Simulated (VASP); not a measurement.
Here is a VASP 6.6.1 calculation.

Contents of INCAR:

```
PREC     = Accurate       # precision mode
ENCUT    = 520            # plane-wave cutoff, eV
EDIFF    = 1E-6           # SCF threshold, eV
ISMEAR   = 0              # smearing method
SIGMA    = 0.1            # smearing width, eV
LREAL    = False          # projectors in reciprocal space
LASPH    = True           # aspherical terms in the spheres
NELM     = 100            # most SCF steps
ALGO     = Fast           # electronic algorithm
ISIF     = 2              # what is computed and relaxed
LWAVE    = False          # write WAVECAR
LCHARG   = False          # write CHGCAR
GGA      = PE             # functional
NBANDS   = 12             # bands
```

Contents of KPOINTS:

```
Automatic mesh
0
Gamma
  18 18 18
```

Contents of POSCAR:

```
Tl
1.0
    1.7645711521      1.0187756297      2.8816840533
   -1.7645711521      1.0187756297      2.8816840533
    0.0000000000     -2.0375512594      2.8816840533
Tl
1
Direct
    0.5000000000      0.5000000000      0.5000000000
```

Potentials or basis: VASP PAW PBE potentials, release 64 (Tl_d).

Launch:

```bash
$ cat potpaw_PBE.64/Tl_d/POTCAR > POTCAR
$ mpirun -np 1 vasp_std > vasp.out
```

**Question.** What does it give for the band gap on the k mesh?

**Answer.** Zero (an odd number of electrons rules out a gap without spin polarisation).

**Question.** Predict the pressure.

**Answer.** 0.0 GPa.

Caveat: spin-orbit coupling is left out, which moves the levels of the heavy elements.

The PBE single point behind this took 70 s (wall time) on one MPI rank of Intel Xeon 6975P-C (Granite Rapids). The host was shared with other jobs.
